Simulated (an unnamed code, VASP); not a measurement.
Si: VASP beside the unnamed code

```
Si
1.0
    -3.27362    3.27362    1.89242
     3.27362   -3.27362    1.89242
     3.27362    3.27362   -1.89242
Si
4
Direct
  0.14583 0.14583 0.35769
  0.78814 0.78814 0.64231
  0.21186 0.85417 0.00000
  0.85417 0.21186 0.00000
```

Change from the starting cell: mode 4 frozen in at -0.126 Å, equal normal strain along x, y and z -0.0083.

Alike in both runs: task single point; functional LDA; k mesh 10 × 10 × 10; occupations gaussian, width 0.03 eV; no spin polarisation.

|  | VASP | unnamed code |
| --- | --- | --- |
| version | VASP 6.6.1 | unnamed code |
| potentials or method | VASP PAW LDA potentials, release 64 (Si), cutoff 520 eV | scalar-relativistic, plane waves, PAW |
| valence electrons in the cell | 16 | 16 |

|  | VASP | unnamed code | unnamed code less VASP |
| --- | --- | --- | --- |
| pressure (GPa) | 1.8 | 1.7 | -0.05 |
| traceless stress, the component that is largest in VASP (GPa) | 0.47 | 0.48 | +0.010 |
| rms of the force components (eV/Å) | 0.156 | 0.157 | +0.0011 |

LDA's correlation is that of Perdew and Zunger in VASP and of Perdew and Wang (1992) in the unnamed code. Atom by atom the forces differ by 0.002 eV/Å (rms over components).

Cost of the runs:

|  | VASP | unnamed code |
| --- | --- | --- |
| wall time | not given | 30 s |
| run on | 1 core | 1 thread |
| processor | Intel Xeon Platinum 8559C (Emerald Rapids) | Arm Neoverse N1 |
| launch command | `mpirun -np 1 vasp_std > vasp.out` | `dft run input.yaml --threads 1 --pin off --max-ram 2048MiB --backend cpu --events-out ev --progress --plain --runs-dir out` |

Each run was timed once on a shared host, so it is rough. A run may also have computed things that aren't shown. The unnamed code was a development build. These times show the scale of the cost.
